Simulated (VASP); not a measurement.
# H4NF (P6_3mc) in VASP: further runs, part 2 of 2

VASP 6.6.1.

### 3 Single point, r2SCAN

This run uses another cell than the first one, of 10.35 Å³/atom, 1.020 times its volume.

Contents of POSCAR:

```
H4NF
1.0
    4.4582836187      0.0000000000      0.0000000000
   -2.2291418094      3.8609868711      0.0000000000
    0.0000000000      0.0000000000      7.2120742900
H N F
8 2 2
Direct
    0.3333333333      0.6666666667      0.2299967191
    0.6666666667      0.3333333333      0.7299967191
    0.4605495919      0.5394504081      0.4222961716
    0.9210991838      0.4605495919      0.9222961716
    0.4605495919      0.9210991838      0.4222961716
    0.5394504081      0.4605495919      0.9222961716
    0.0789008162      0.5394504081      0.4222961716
    0.5394504081      0.0789008162      0.9222961716
    0.3333333333      0.6666666667      0.3744091927
    0.6666666667      0.3333333333      0.8744091927
    0.3333333333      0.6666666667     -0.0027944065
    0.6666666667      0.3333333333      0.4972055935
```

Contents of INCAR.step1:

```
PREC = Accurate
ENCUT = 520
ISMEAR = -1
SIGMA = 0.02
LREAL = F
LASPH = T
NELM = 60
NBANDS = 28
GGA = PE
ALGO = Normal
EDIFF = 1E-4
LWAVE = T
LCHARG = F
```

Contents of INCAR.step2:

```
PREC = Accurate
ENCUT = 520
EDIFF = 1E-6
ISMEAR = -1
SIGMA = 0.02
LREAL = F
LASPH = T
NELM = 60
ALGO = Normal
ISIF = 2
LWAVE = F
LCHARG = F
METAGGA = R2SCAN
LMIXTAU = T
NBANDS = 28
ISTART = 1
```

Contents of KPOINTS:

```
regular mesh
0
Gamma
  6 6 4
```

Potentials or basis: VASP PAW PBE potentials, release 64 (H, N, F).

The run is started by

```console
$ cat potpaw_PBE.64/H/POTCAR potpaw_PBE.64/N/POTCAR potpaw_PBE.64/F/POTCAR > POTCAR
$ cp INCAR.step1 INCAR
$ mpirun -np 1 vasp_std > vasp.out
$ cp INCAR.step2 INCAR
$ mpirun -np 1 vasp_std > vasp.out
```

OUTCAR:

```text
PREC = Accurate
   ENCUT = 520
   EDIFF = 1E-6
   ISMEAR = -1
   LREAL = F
   LASPH = T
   NELM = 60
   ISIF = 2
   METAGGA = R2SCAN
   ISTART = 1

 ion  position               nearest neighbor table
   1  0.333  0.667  0.230-   9 1.04
   2  0.667  0.333  0.730-  10 1.04
   3  0.461  0.539  0.422-   9 1.04
   4  0.921  0.461  0.922-  10 1.04
   5  0.461  0.921  0.422-   9 1.04
   6  0.539  0.461  0.922-  10 1.04
   7  0.079  0.539  0.422-   9 1.04
   8  0.539  0.079  0.922-  10 1.04
   9  0.333  0.667  0.374-   7 1.04   5 1.04   3 1.04   1 1.04
  10  0.667  0.333  0.874-   4 1.04   8 1.04   6 1.04   2 1.04
  11  0.333  0.667  0.997-
  12  0.667  0.333  0.497-

  LATTYP: Found a hexagonal cell.
 ALAT       =     4.4582836187
 C/A-ratio  =     1.6176795616

  Lattice vectors:

 A1 = (   4.4582836187,   0.0000000000,   0.0000000000)
 A2 = (  -2.2291418094,   3.8609868711,   0.0000000000)
 A3 = (   0.0000000000,   0.0000000000,   7.2120742900)

Analysis of symmetry for initial positions (statically):
=====================================================================
 Subroutine PRICEL returns:
 Original cell was already a primitive cell.

 Routine SETGRP: Setting up the symmetry group for a
 hexagonal supercell.

 Subroutine GETGRP returns: Found 12 space group operations
 (whereof  6 operations were pure point group operations)
 out of a pool of 24 trial point group operations.

The static configuration has the point symmetry C_3v.
 The point group associated with its full space group is C_6v.

Analysis of symmetry for dynamics (positions and initial velocities):
=====================================================================
 Subroutine PRICEL returns:
[... 151 lines left out ...]
   METAGGA = R2SCAN    functional components
   LHFCALC =     F    Hartree Fock is set to
   AEXX    =    0.0000 exact exchange contribution
   IVDW    =     0    specifies the selected vdW correction
   LEPSILON=     F    determine dielectric tensor
   LRPA    =     F    only Hartree local field effects (RPA)
 non-spin polarized calculation
  energy-cutoff  :      520.00
  volume of cell :      124.14
 maximum number of plane-waves:      3366
 NGX is ok and might be reduce to    36
   NGX = 17   NGY = 17   NGZ = 27

 number of electron      32.0000018 magnetization

 Free energy of the ion-electron system (eV)
  ---------------------------------------------------
  ext. energy  EPLUGINS =         0.00000000
  ---------------------------------------------------
  free energy    TOTEN  =       -63.40907370 eV

  energy without entropy =      -63.40907370  energy(sigma->0) =      -63.40907370

 E-fermi :  -4.2314     XC(G=0):  -6.7763

 val. band max:       -4.6952229798   @ k =   0.3333   0.3333   0.0000
 cond. band min:       1.8094164256   @ k =   0.0000   0.0000   0.0000
 fundamental gap:      6.5046394054
 Fermi energy:        -4.2313876746

 k-point     1 :       0.0000    0.0000    0.0000
  band No.  band energies     occupation
      1     -25.0670      2.00000
      2     -24.9804      2.00000
      3     -20.9289      2.00000
      4     -20.7787      2.00000
      5      -9.9093      2.00000
      6      -9.9093      2.00000
[... 640 lines left out ...]
     27      10.3073      0.00000
     28      10.3073      0.00000

------------------------ aborting loop because EDIFF is reached ----------------------------------------

  FORCE on cell =-STRESS in cart. coord.  units (eV):
  Direction    XX          YY          ZZ          XY          YZ          ZX
  --------------------------------------------------------------------------------------
  -------------------------------------------------------------------------------------
  Total       -0.5990979     -0.5990979     -0.6064831      0.0000000      0.0000000      0.0000000
  in kB       -7.7318283     -7.7318283     -7.8271401      0.0000000      0.0000000      0.0000000
  external PRESSURE =      -7.7635989 kB  Pullay stress =       0.0000000 kB

 VOLUME and BASIS-vectors are now :
 -----------------------------------------------------------------------------
  energy-cutoff  :      520.00
  volume of cell :      124.14
      direct lattice vectors                 reciprocal lattice vectors
     4.458283619  0.000000000  0.000000000     0.224301567  0.129500570  0.000000000
    -2.229141809  3.860986871  0.000000000     0.000000000  0.259001140  0.000000000
     0.000000000  0.000000000  7.212074290     0.000000000  0.000000000  0.138656364

 POSITION                                       TOTAL-FORCE (eV/Angst)
 -----------------------------------------------------------------------------------
     -0.00000      2.57399      1.65875         0.000000     -0.000000     -0.051897
      2.22914      1.28700      5.26479         0.000000     -0.000000     -0.051897
      0.85075      2.08281      3.04563         0.042038     -0.024270      0.017432
      3.07989      1.77818      6.65167         0.042038      0.024270      0.017432
     -0.00000      3.55635      3.04563        -0.000000      0.048541      0.017432
      1.37839      1.77818      6.65167        -0.042038      0.024270      0.017432
     -0.85075      2.08281      3.04563        -0.042038     -0.024270      0.017432
      2.22914      0.30464      6.65167         0.000000     -0.048541      0.017432
     -0.00000      2.57399      2.70027         0.000000     -0.000000     -0.000072
      2.22914      1.28700      6.30630         0.000000     -0.000000     -0.000072
     -0.00000      2.57399      7.19192         0.000000     -0.000000     -0.000327
      2.22914      1.28700      3.58588         0.000000     -0.000000     -0.000327
 -----------------------------------------------------------------------------------
    total drift:                                0.000000      0.000000     -0.004685

  FREE ENERGIE OF THE ION-ELECTRON SYSTEM (eV)
  ---------------------------------------------------
  free  energy   TOTEN  =       -63.4090737009 eV

  energy  without entropy=      -63.4090737009  energy(sigma->0) =      -63.40907370
```

OUTCAR.step1:

```text
PREC = Accurate
   ENCUT = 520
   ISMEAR = -1
   LREAL = F
   LASPH = T
[... 907 lines left out ...]
     -0.00000      2.57399      2.70027         0.000000      0.000000      0.000131
      2.22914      1.28700      6.30630         0.000000      0.000000      0.000131
     -0.00000      2.57399      7.19192         0.000000      0.000000      0.001295
      2.22914      1.28700      3.58588         0.000000      0.000000      0.001295
 -----------------------------------------------------------------------------------
    total drift:                                0.000000      0.000000     -0.000259

  FREE ENERGIE OF THE ION-ELECTRON SYSTEM (eV)
  ---------------------------------------------------
  free  energy   TOTEN  =       -58.6143022622 eV

  energy  without entropy=      -58.6143022622  energy(sigma->0) =      -58.61430226
```

OSZICAR.step1:

```text
N       E                     dE             d eps       ncg     rms          rms(c)
DAV:   1     0.169981268465E+03    0.16998E+03   -0.15047E+04  1176   0.993E+02
DAV:   2    -0.484988063142E+02   -0.21848E+03   -0.20738E+03  1520   0.240E+02
DAV:   3    -0.636865961137E+02   -0.15188E+02   -0.15115E+02  1544   0.655E+01
DAV:   4    -0.638502000396E+02   -0.16360E+00   -0.16342E+00  1528   0.821E+00
DAV:   5    -0.638519813465E+02   -0.17813E-02   -0.17811E-02  1480   0.809E-01    0.136E+01
DAV:   6    -0.589878835097E+02    0.48641E+01   -0.10538E+01  1572   0.196E+01    0.585E+00
DAV:   7    -0.587289797571E+02    0.25890E+00   -0.12572E+00  1592   0.561E+00    0.388E+00
DAV:   8    -0.586201110048E+02    0.10887E+00   -0.88630E-02  1600   0.202E+00    0.101E+00
DAV:   9    -0.586118484410E+02    0.82626E-02   -0.21180E-02  1612   0.978E-01    0.293E-01
DAV:  10    -0.586138979111E+02   -0.20495E-02   -0.53892E-03  1320   0.409E-01    0.117E-01
DAV:  11    -0.586143340602E+02   -0.43615E-03   -0.11118E-03  1288   0.276E-01    0.515E-02
DAV:  12    -0.586143022622E+02    0.31798E-04   -0.85016E-05  1324   0.842E-02
   1 F= -.58614302E+02 E0= -.58614302E+02  d E =-.208191E-10
```

Run time: 3.7 min. Hardware: 1 thread of AMD EPYC 9R45 (Zen 5), shared host; peak memory 0.26 GiB.

Results:

```
Free energy            : -63.4091 eV
Pressure               : -0.8 GPa
Largest force          : 0.052 eV/Å
Band gap on the k mesh : 6.50 eV, indirect (least direct gap 6.74 eV)
```

Forces in eV/Å, atoms in the order of the input:
```
H    0.000  0.000 -0.052
H    0.000  0.000 -0.052
H    0.042 -0.024  0.017
H    0.042  0.024  0.017
H    0.000  0.049  0.017
H   -0.042  0.024  0.017
H   -0.042 -0.024  0.017
H    0.000 -0.049  0.017
N    0.000  0.000  0.000
N    0.000  0.000  0.000
F    0.000  0.000  0.000
F    0.000  0.000  0.000
```

Caveat: the PAW data sets were made with another functional, which shifts forces and pressure a little. A k mesh can miss the band edges.

### 4 Single point, r2SCAN

This run uses another cell than the first one, of 10.55 Å³/atom, 1.040 times its volume.

Contents of POSCAR:

```
H4NF
1.0
    4.4872343178      0.0000000000      0.0000000000
   -2.2436171589      3.8860589119      0.0000000000
    0.0000000000      0.0000000000      7.2589072600
H N F
8 2 2
Direct
    0.3333333333      0.6666666667      0.2308720379
    0.6666666667      0.3333333333      0.7308720379
    0.4597561938      0.5402438062      0.4219905453
    0.9195123875      0.4597561938      0.9219905453
    0.4597561938      0.9195123875      0.4219905453
    0.5402438062      0.4597561938      0.9219905453
    0.0804876125      0.5402438062      0.4219905453
    0.5402438062      0.0804876125      0.9219905453
    0.3333333333      0.6666666667      0.3743944784
    0.6666666667      0.3333333333      0.8743944784
    0.3333333333      0.6666666667     -0.0027381322
    0.6666666667      0.3333333333      0.4972618678
```

Contents of INCAR.step1:

```
SYSTEM = H4NF
PREC     = Accurate       ! precision mode
ENCUT    = 520            ! plane-wave cutoff, eV
ISMEAR   = -1             ! smearing method
SIGMA    = 0.02           ! smearing width, eV
LREAL    = .False.        ! projectors in reciprocal space
LASPH    = .True.         ! aspherical terms in the spheres
NELM     = 60             ! most SCF steps
NBANDS   = 28             ! bands
GGA      = PE             ! functional
ALGO     = Normal         ! electronic algorithm
EDIFF    = 1E-4           ! SCF threshold, eV
LWAVE    = .True.         ! write WAVECAR
LCHARG   = .False.        ! write CHGCAR
```

Contents of INCAR.step2:

```
SYSTEM = H4NF
PREC     = Accurate       ! precision mode
ENCUT    = 520            ! plane-wave cutoff, eV
EDIFF    = 1E-6           ! SCF threshold, eV
ISMEAR   = -1             ! smearing method
SIGMA    = 0.02           ! smearing width, eV
LREAL    = .False.        ! projectors in reciprocal space
LASPH    = .True.         ! aspherical terms in the spheres
NELM     = 60             ! most SCF steps
ALGO     = Normal         ! electronic algorithm
ISIF     = 2              ! what is computed and relaxed
LWAVE    = .False.        ! write WAVECAR
LCHARG   = .False.        ! write CHGCAR
METAGGA  = R2SCAN         ! meta-GGA
LMIXTAU  = .True.       
NBANDS   = 28             ! bands
ISTART   = 1
```

Contents of KPOINTS:

```
regular mesh
0
Gamma
  6 6 4
  0 0 0
```

The run is started by

```console
$ cat potpaw_PBE.64/H/POTCAR potpaw_PBE.64/N/POTCAR potpaw_PBE.64/F/POTCAR > POTCAR
$ cp INCAR.step1 INCAR
$ mpirun -np 1 vasp_std > vasp.out
$ cp INCAR.step2 INCAR
$ mpirun -np 1 vasp_std > vasp.out
```

It took 3.6 min on 1 thread of AMD EPYC 9R45 (Zen 5), shared host; peak memory 0.26 GiB.

The run converged. Its results:

| Quantity | Value |
| --- | --- |
| Free energy | -63.3952 eV |
| Pressure | -1.3 GPa |
| Largest force | 0.057 eV/Å |
| Band gap on the k mesh | 6.45 eV, indirect (least direct gap 6.66 eV) |

Forces on the atoms (eV/Å):
```
H    0.000  0.000 -0.057
H    0.000  0.000 -0.057
H    0.046 -0.027  0.019
H    0.046  0.027  0.019
H    0.000  0.053  0.019
H   -0.046  0.027  0.019
H   -0.046 -0.027  0.019
H    0.000 -0.053  0.019
N    0.000  0.000 -0.002
N    0.000  0.000 -0.002
F    0.000  0.000  0.000
F    0.000  0.000  0.000
```

Levels at points of the mesh, in eV from the valence-band top:
```
           k point  band 14  band 15  band 16  band 17  band 18  band 19
(0.00, 0.00, 0.00)    -0.37    -0.22    -0.22     6.45     9.13     9.84
(0.50, 0.00, 0.00)    -0.21    -0.05    -0.02     8.90     9.36     9.95
(0.00, 0.00, 0.50)    -0.30    -0.30    -0.30     7.42     7.42    11.90
(0.50, 0.00, 0.50)    -0.13    -0.12    -0.12     9.26     9.26    10.26
```

Caveat: the PAW data sets were made with another functional, which shifts forces and pressure a little.

### 5 Single point, r2SCAN

This run uses another cell than the first one, of 10.75 Å³/atom, 1.060 times its volume.

Contents of POSCAR:

```
H4NF
1.0
    4.5158162011      0.0000000000      0.0000000000
   -2.2579081006      3.9108115490      0.0000000000
    0.0000000000      0.0000000000      7.3051435800
H N F
8 2 2
Direct
    0.3333333333      0.6666666667      0.2316887205
    0.6666666667      0.3333333333      0.7316887205
    0.4590074440      0.5409925560      0.4217015331
    0.9180148879      0.4590074440      0.9217015331
    0.4590074440      0.9180148879      0.4217015331
    0.5409925560      0.4590074440      0.9217015331
    0.0819851121      0.5409925560      0.4217015331
    0.5409925560      0.0819851121      0.9217015331
    0.3333333333      0.6666666667      0.3743688989
    0.6666666667      0.3333333333      0.8743688989
    0.3333333333      0.6666666667     -0.0026621985
    0.6666666667      0.3333333333      0.4973378015
```

Contents of INCAR.step1:

```
PREC = Accurate
ENCUT = 520
ISMEAR = -1
SIGMA = 0.02
LREAL = False
LASPH = True
NELM = 80
NBANDS = 28
GGA = PE
ALGO = Normal
EDIFF = 1E-4
LWAVE = True
LCHARG = False
```

Contents of INCAR.step2:

```
PREC = Accurate
ENCUT = 520
EDIFF = 1E-6
ISMEAR = -1
SIGMA = 0.02
LREAL = False
LASPH = True
NELM = 80
ALGO = Normal
ISIF = 2
LWAVE = False
LCHARG = False
METAGGA = R2SCAN
LMIXTAU = True
NBANDS = 28
ISTART = 1
```

Contents of KPOINTS:

```
Automatic mesh
0
Gamma
  6 6 4
```

The run is started by

```console
$ cat potpaw_PBE.64/H/POTCAR potpaw_PBE.64/N/POTCAR potpaw_PBE.64/F/POTCAR > POTCAR
$ cp INCAR.step1 INCAR
$ mpirun -np 1 vasp_std > vasp.out
$ cp INCAR.step2 INCAR
$ mpirun -np 1 vasp_std > vasp.out
```

Run time: 3.3 min. Hardware: 1 thread of AMD EPYC 9R45 (Zen 5), shared host; peak memory 0.27 GiB.

The run converged. Its results:

```
Free energy            : -63.3743 eV
Pressure               : -1.7 GPa
Largest force          : 0.053 eV/Å
Band gap on the k mesh : 6.39 eV, indirect (least direct gap 6.59 eV)
```

Forces on the atoms (eV/Å):
```
H    0.000  0.000 -0.053
H    0.000  0.000 -0.053
H    0.042 -0.024  0.018
H    0.042  0.024  0.018
H    0.000  0.048  0.018
H   -0.042  0.024  0.018
H   -0.042 -0.024  0.018
H    0.000 -0.048  0.018
N    0.000  0.000  0.000
N    0.000  0.000  0.000
F    0.000  0.000  0.000
F    0.000  0.000  0.000
```

Levels at points of the mesh, in eV from the valence-band top:
| k point | band 14 | band 15 | band 16 | band 17 | band 18 | band 19 |
| --- | --- | --- | --- | --- | --- | --- |
| (0.00, 0.00, 0.00) | -0.34 | -0.20 | -0.20 | 6.39 | 9.06 | 9.74 |
| (0.50, 0.00, 0.00) | -0.20 | -0.04 | -0.02 | 8.85 | 9.26 | 9.90 |
| (0.00, 0.00, 0.50) | -0.28 | -0.28 | -0.28 | 7.35 | 7.35 | 11.79 |
| (0.50, 0.00, 0.50) | -0.12 | -0.11 | -0.11 | 9.21 | 9.21 | 10.16 |

Caveat: the PAW data sets were made with another functional, which shifts forces and pressure a little.

### 6 The runs side by side

| cell | gap on the mesh (eV) | pressure (GPa) | largest force (eV/Å) |
| --- | --- | --- | --- |
| a = 4.429, b = 4.429, c = 7.165 Å, angles 90.0, 90.0, 120.0°, 12 atoms | 6.56 | -0.2 | 0.05 |
| a = 4.458, b = 4.458, c = 7.212 Å, angles 90.0, 90.0, 120.0°, 12 atoms | 6.50 | -0.8 | 0.05 |
| a = 4.487, b = 4.487, c = 7.259 Å, angles 90.0, 90.0, 120.0°, 12 atoms | 6.45 | -1.3 | 0.06 |
| a = 4.516, b = 4.516, c = 7.305 Å, angles 90.0, 90.0, 120.0°, 12 atoms | 6.39 | -1.7 | 0.05 |

Alike in all rows: task single point; level r2SCAN; potentials or basis VASP PAW PBE potentials, release 64 (H, N, F); no spin polarisation; k mesh 6 × 6 × 4; cutoff (eV) 520; smearing fermi-dirac 0.02 eV.

Caveats: the PAW data sets were made with another functional, which shifts forces and pressure a little.

Absolute energies hang on the potentials; compare differences alone.
